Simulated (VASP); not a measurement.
Wanted: the native input for a VASP 6.6.1 run.

- Task: single point
- Functional: LDA
- Potentials or basis: VASP PAW LDA potentials, release 64 (Zn)
- Cutoff: 500 eV
- k mesh: 18 × 18 × 18
- Occupations: fermi-dirac, width 0.1 eV
- Spin: no spin polarisation
- Dipole correction: no
- Further INCAR settings: ALGO = Normal; EDIFF = 1e-06; NBANDS = 12

The structure of Zn lies in POSCAR:

```
Zn
1.0
    0.0000000000      1.8200110494      1.8200110494
    1.8200110494      0.0000000000      1.8200110494
    1.8200110494      1.8200110494      0.0000000000
Zn
1
Direct
    0.0000000000      0.0000000000      0.0000000000
```

This isn't the form of Zn at room conditions, which is hcp.

These files were run (other wordings do the same):

INCAR

```
SYSTEM = Zn
ALGO = Normal
EDIFF = 1E-6
ENCUT = 500
GGA_COMPAT = .False.
ISIF = 2
ISMEAR = -1
LASPH = .True.
LCHARG = .True.
LELF = .True.
LREAL = .False.
LVHAR = .True.
LWAVE = .False.
NBANDS = 12
NELM = 120
PREC = Accurate
SIGMA = 0.1
```

KPOINTS

```
k-points
0
Gamma
  18 18 18
  0 0 0
```

Potentials or basis: VASP PAW LDA potentials, release 64 (Zn).

The run is started by

```console
$ cat potpaw_LDA.64/Zn/POTCAR > POTCAR
$ mpirun -np 1 vasp_std > vasp.out
```

Results of the run:

* Pressure: 16.5 GPa
* Band gap on the k mesh: zero (bands 6 and 7 overlap by 2.79 eV)

Caveat: the cell stands under pressure.

Run time: 16 s on 1 thread of Intel Xeon 8481C, with other jobs on the host, peak memory 0.14 GiB.
